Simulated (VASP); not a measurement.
# Al (Fm-3m) in VASP: relaxation of cell and atoms with PBE+D3(BJ)

Aim: the relaxation of cell and atoms of Al with PBE+D3(BJ).

All numbers are computed with VASP 6.6.1; they aren't measurements. Logs are shortened: lines on timing, memory, paths and dates and some standing lists are left out, and cuts for length are marked.

## 1. The cell of the first run

The structure is cubic, space group Fm-3m (No. 225). Conventional cell: a = 4.020 Å, b = 4.020 Å, c = 4.020 Å, α = 90.00°, β = 90.00°, γ = 90.00°. Within 3.7 Å of Al (site symmetry m-3m) lie 12 Al at 2.84 Å.

## 2. Relaxation of cell and atoms, PBE+D3(BJ)

INCAR reads:

```
SYSTEM = Al
ALGO = Normal ; EDIFF = 1E-7
EDIFFG = -0.002 ; ENCUT = 500
GGA = PE ; GGA_COMPAT = .FALSE.
IBRION = 2 ; ISIF = 3
ISMEAR = 0 ; IVDW = 12
LASPH = .TRUE. ; LCHARG = .FALSE.
LREAL = .FALSE. ; LWAVE = .FALSE.
NELM = 120 ; NELMIN = 4
NSW = 100 ; PREC = Accurate
SIGMA = 0.1
```

KPOINTS reads:

```
k-points
0
G
  18 18 18
  0 0 0
```

POSCAR reads:

```
Al
1.0
    0.0000000000      2.0100000000      2.0100000000
    2.0100000000      0.0000000000      2.0100000000
    2.0100000000      2.0100000000      0.0000000000
Al
1
Direct
    0.0000000000      0.0000000000      0.0000000000
```

Potentials or basis: VASP PAW PBE potentials, release 64 (Al).

On the command line:

```console
> cat potpaw_PBE.64/Al/POTCAR > POTCAR
> mpirun -np 1 vasp_std > vasp.out
```

OUTCAR:

```text
SYSTEM = Al
   EDIFF = 1E-7
   EDIFFG = -0.002
   ENCUT = 500
   GGA = PE
   IBRION = 2
   ISIF = 3
   ISMEAR = 0
   IVDW = 12
   LASPH = .TRUE.
   LREAL = .FALSE.
   NELM = 120
   NELMIN = 4
   NSW = 100
   PREC = Accurate
 IVDW          = 12

 ion  position               nearest neighbor table
   1  0.000  0.000  0.000-

  LATTYP: Found a face centered cubic cell.
 ALAT       =     4.0200000000

  Lattice vectors:

 A1 = (   0.0000000000,   2.0100000000,   2.0100000000)
 A2 = (   2.0100000000,   0.0000000000,   2.0100000000)
 A3 = (   2.0100000000,   2.0100000000,   0.0000000000)

Analysis of symmetry for initial positions (statically):
=====================================================================
 Subroutine PRICEL returns:
 Original cell was already a primitive cell.

 Routine SETGRP: Setting up the symmetry group for a
 face centered cubic supercell.

 Subroutine GETGRP returns: Found 48 space group operations
 (whereof 48 operations were pure point group operations)
 out of a pool of 48 trial point group operations.

The static configuration has the point symmetry O_h .

Analysis of symmetry for dynamics (positions and initial velocities):
=====================================================================
 Subroutine PRICEL returns:
 Original cell was already a primitive cell.

 Routine SETGRP: Setting up the symmetry group for a
 face centered cubic supercell.

 Subroutine GETGRP returns: Found 48 space group operations
 (whereof 48 operations were pure point group operations)
 out of a pool of 48 trial point group operations.

The dynamic configuration has the point symmetry O_h .

 Subroutine INISYM returns: Found 48 space group operations
 (whereof 48 operations are pure point group operations),
 and found     1 'primitive' translations

----------------------------------------------------------------------------------------

                                     Primitive cell

  volume of cell :      16.2412

  direct lattice vectors                    reciprocal lattice vectors
     0.000000000  2.010000000  2.010000000    -0.248756219  0.248756219  0.248756219
     2.010000000  0.000000000  2.010000000     0.248756219 -0.248756219  0.248756219
     2.010000000  2.010000000  0.000000000     0.248756219  0.248756219 -0.248756219

  length of vectors
     2.842569260  2.842569260  2.842569260     0.430858410  0.430858410  0.430858410

  position of ions in fractional coordinates (direct lattice)
     0.000000000  0.000000000  0.000000000

[... 61 lines left out ...]
   dimension x,y,z NGXF=    48 NGYF=   48 NGZF=   48
   ions per type =               1
   NGX,Y,Z   is equivalent  to a cutoff of  14.04, 14.04, 14.04 a.u.
   NGXF,Y,Z  is equivalent  to a cutoff of  28.07, 28.07, 28.07 a.u.
 SYSTEM =  Al
   PREC   = accura    normal or accurate (medium, high low for compatibility)
   ISTART =      0    job   : 0-new  1-cont  2-samecut
   ICHARG =      2    charge: 1-file 2-atom 10-const
   ISPIN  =      1    spin polarized calculation?
   LNONCOLLINEAR =      F non collinear calculations
   LSORBIT =      F    spin-orbit coupling
   LASPH  =      T    aspherical Exc in radial PAW
   ENCUT  =  500.0 eV  36.75 Ry    6.06 a.u.   5.18  5.18  5.18*2*pi/ulx,y,z
   NELM   =    120;   NELMIN=  4; NELMDL= -5     # of ELM steps
   EDIFF  = 0.1E-06   stopping-criterion for ELM
   LREAL  =      F    real-space projection
   EDIFFG = -.2E-02   stopping-criterion for IOM
   NSW    =    100    number of steps for IOM
   IBRION =      2    ionic relax: 0-MD 1-quasi-New 2-CG
   NFREE  =      1    steps in history (QN), initial steepest desc. (CG)
   ISIF   =      3    stress and relaxation
   ISYM   =      2    0-nonsym 1-usesym 2-fastsym
   POTIM  = 0.5000    time-step for ionic-motion
   TEBEG  =    0.0;   TEEND  =   0.0 temperature during run
   PSTRESS=    0.0 pullay stress
   NELECT =       3.0000    total number of electrons
   NUPDOWN=      -1.0000    fix difference up-down
   EMIN   =  10.00;   EMAX   =-10.00  energy-range for DOS
   EFERMI =   0.00;   METHOD = LEGACY
   ISMEAR =     0;   SIGMA  =   0.10  broadening in eV -4-tet -1-fermi 0-gaus
   EFERMI_NEDOS =   21; number of points for ismear=-14 and -15
   IALGO  =     38    algorithm
   IMIX   =      4    mixing-type and parameters
     AMIX     =   0.40;   BMIX     =  1.00
     AMIX_MAG =   1.60;   BMIX_MAG =  1.00
  volume/ion in A,a.u.               =      16.24       109.60
  Fermi-wavevector in a.u.,A,eV,Ry     =   0.932343  1.761873 11.827055  0.869264
  Thomas-Fermi vector in A             =   2.058931
   LORBIT       =      0    0 simple, 1 ext, 2 COOP (PROOUT), +10 PAW based schemes
   GGA     = PE    functional components
   LHFCALC =     F    Hartree Fock is set to
   AEXX    =    0.0000 exact exchange contribution
   IVDW    =    12    specifies the selected vdW correction
   LEPSILON=     F    determine dielectric tensor
   LRPA    =     F    only Hartree local field effects (RPA)
 conjugate gradient relaxation of ions
 non-spin polarized calculation
 Gauss-broadening in eV      SIGMA  =   0.10
  energy-cutoff  :      500.00
  volume of cell :       16.24
 maximum number of plane-waves:       424
 NGX is ok and might be reduce to    24

--------------------------------------- Ionic step        1  -------------------------------------------

 number of electron       3.0000000 magnetization

 Free energy of the ion-electron system (eV)
  ---------------------------------------------------
  ext. energy  EPLUGINS =         0.00000000
  ---------------------------------------------------
  free energy    TOTEN  =        -3.74357175 eV

  energy without entropy =       -3.74057859  energy(sigma->0) =       -3.74207517

------------------------ aborting loop because EDIFF is reached ----------------------------------------

 Edisp (eV)   -0.34190

 E8    (eV) :    -0.1529
[... 69 lines left out ...]
--------------------------------------- Ionic step        3  -------------------------------------------

 number of electron       3.0000000 magnetization

 Free energy of the ion-electron system (eV)
  ---------------------------------------------------
  ext. energy  EPLUGINS =         0.00000000
  ---------------------------------------------------
  free energy    TOTEN  =        -3.73655615 eV

  energy without entropy =       -3.73361977  energy(sigma->0) =       -3.73508796

 E-fermi :   8.4693     XC(G=0): -10.3591

 val. band max:        8.4683788830   @ k =  -0.4444   0.3333   0.1111
 cond. band min:       8.4941944039   @ k =  -0.2222   0.3889   0.1667
 fundamental gap:      0.0258155209
 Fermi energy:         8.4692906326

 k-point     1 :       0.0000    0.0000    0.0000
  band No.  band energies     occupation
      1      -2.9727      2.00000
      2      21.3437      0.00000
      3      21.3437      0.00000
      4      21.3437      0.00000
      5      23.1802      0.00000
[... 177 lines left out ...]
 k-point    24 :      -0.2222    0.0556    0.0000
  band No.  band energies     occupation
      1      -1.2830      2.00000
      2      12.4150      0.00000
      3      18.0406      0.00000
      4      20.9656      0.00000
      5      22.7637      0.00000

 [... further k-points ...]

------------------------ aborting loop because EDIFF is reached ----------------------------------------

 Edisp (eV)   -0.35231

 E8    (eV) :    -0.1577
[... 24 lines left out ...]
  FREE ENERGIE OF THE ION-ELECTRON SYSTEM (eV)
  ---------------------------------------------------
  free  energy   TOTEN  =        -4.0888679243 eV

  energy  without entropy=       -4.0859315451  energy(sigma->0) =       -4.08739973

 reached required accuracy - stopping structural energy minimisation
```

OSZICAR:

```text
N       E                     dE             d eps       ncg     rms          rms(c)
DAV:   1    -0.151597679142E+01   -0.15160E+01   -0.83816E+02  2060   0.316E+02
DAV:   2    -0.374945390857E+01   -0.22335E+01   -0.20007E+01  2475   0.309E+01
DAV:   3    -0.376627949766E+01   -0.16826E-01   -0.16775E-01  2640   0.337E+00
[... 17 lines left out ...]
       N       E                     dE             d eps       ncg     rms          rms(c)
DAV:   1    -0.373656624892E+01   -0.19508E-02   -0.11571E-03  2450   0.220E-01    0.295E-02
DAV:   2    -0.373656070643E+01    0.55425E-05   -0.70839E-06  2125   0.233E-02    0.109E-02
DAV:   3    -0.373655663905E+01    0.40674E-05   -0.94276E-07  2455   0.626E-03    0.331E-03
DAV:   4    -0.373655616537E+01    0.47368E-06   -0.91813E-08  1800   0.193E-03    0.198E-03
DAV:   5    -0.373655615017E+01    0.15197E-07   -0.37078E-09  1130   0.528E-04
   3 F= -.40888679E+01 E0= -.40873997E+01  d E =-.339757E-02
```

Wall time 19 s (1 thread of Intel Xeon 8481C, shared host); peak memory 0.15 GiB.

Results:

* Free energy: -4.0889 eV
* Relaxed volume: 15.78 Å³/atom
* Relaxed cell: a = 2.815 Å, b = 2.815 Å, c = 2.815 Å, α = 60.00°, β = 60.00°, γ = 60.00°
* Space group after relaxing (to 0.1 Å): Fm-3m (No. 225)
* Energy gained by relaxing: 3.4 meV/atom
* Ionic steps: 3
* Pressure after relaxing: 0.0 GPa
* Band gap on the k mesh: zero (an odd number of electrons rules out a gap without spin polarisation)
* Dispersion energy per atom: -0.352 eV

Step by step:
| step | energy change (eV) | largest force (eV/Å) | pressure (GPa) | volume (Å³) |
| --- | --- | --- | --- | --- |
| 1 | 0.0000 | 0.0000 | -2.29 | 16.24 |
| 2 | -0.0033 | 0.0000 | 0.44 | 15.70 |
| 3 | -0.0034 | 0.0000 | 0.00 | 15.78 |

Final structure:
```cif
data_structure
_symmetry_space_group_name_H-M 'P 1'
_symmetry_Int_Tables_number 1
_cell_length_a 2.8154
_cell_length_b 2.8154
_cell_length_c 2.8154
_cell_angle_alpha 60.000
_cell_angle_beta 60.000
_cell_angle_gamma 60.000
_cell_volume 15.78
loop_
_atom_site_label
_atom_site_type_symbol
_atom_site_fract_x
_atom_site_fract_y
_atom_site_fract_z
_atom_site_occupancy
Al1 Al 0.00000 0.00000 0.00000 1
```

The gap in the log of VASP goes by the Fermi energy; the results here count the filled bands.